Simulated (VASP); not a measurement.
Sc12H (a cell with a defect): single point with PBE+D3(BJ)

The system is Sc12H (a cell with a defect).

```
Sc H
1.0
     6.62000    0.00000    0.00000
    -4.96500    8.59963    0.00000
     0.00000    0.00000    5.27614
Sc H
12 1
Direct
  0.00156 0.99905 0.00193
  0.16433 0.22012 0.50241
  0.00355 0.33497 0.00195
  0.16834 0.55337 0.49908
  0.99929 0.66680 0.98483
  0.17276 0.89527 0.49982
  0.50119 0.99966 0.00175
  0.66999 0.22305 0.50231
  0.50146 0.33306 0.00243
  0.65920 0.55238 0.49973
  0.49871 0.66507 0.00151
  0.66770 0.88875 0.50211
  0.99905 0.66786 0.54643
```

| Quantity | Value |
| --- | --- |
| Program | VASP 6.6.1 |
| Task | single point |
| Functional | PBE |
| Dispersion | D3(BJ) |
| Potentials or basis | VASP PAW PBE potentials, release 64 (Sc_sv, H) |
| Cutoff | 520 eV |
| k mesh | 3 × 2 × 3 |
| Occupations | gaussian, width 0.15 eV |
| Spin | no spin polarisation |

```
Pressure                   : -2.8 GPa
Largest force              : 0.314 eV/Å
Band gap on the k mesh     : zero (an odd number of electrons rules out a gap without spin polarisation)
Dispersion energy per atom : -0.362 eV
```

Forces on the atoms (eV/Å):
```
Sc  -0.012 -0.007 -0.012
Sc   0.005  0.003 -0.007
Sc  -0.017 -0.010 -0.013
Sc   0.016 -0.004 -0.031
Sc   0.022 -0.002 -0.121
Sc   0.001 -0.006 -0.031
Sc  -0.016  0.008 -0.013
Sc  -0.010 -0.004 -0.007
Sc  -0.017  0.013 -0.006
Sc  -0.008 -0.007 -0.041
Sc   0.009  0.009 -0.020
Sc  -0.007 -0.003 -0.012
H    0.032  0.011  0.313
```

Stress tensor (GPa, compression positive):
```
-2.22 -0.01  0.00
-0.01 -2.22  0.02
 0.00  0.02 -4.04
```

Levels at points of the mesh, in eV from the Fermi level:
```csv
k point,band 62,band 63,band 64,band 65,band 66,band 67,band 68,band 69,band 70,band 71
"(0.00, 0.00, 0.00)",-0.55,-0.54,-0.51,-0.47,-0.41,-0.28,-0.27,0.01,0.11,0.37
"(0.00, 0.50, 0.00)",-0.59,-0.56,-0.53,-0.49,-0.28,-0.28,-0.27,-0.03,0.04,0.83
```

It took 5.2 min on 1 thread of Intel(R) Xeon(R) Platinum 8488C (Sapphire Rapids) (shared host), peak memory 0.47 GiB.

Caveat: the k points lie up to 0.40 Å⁻¹ apart, too coarse for converged energies and pressures of a metal.
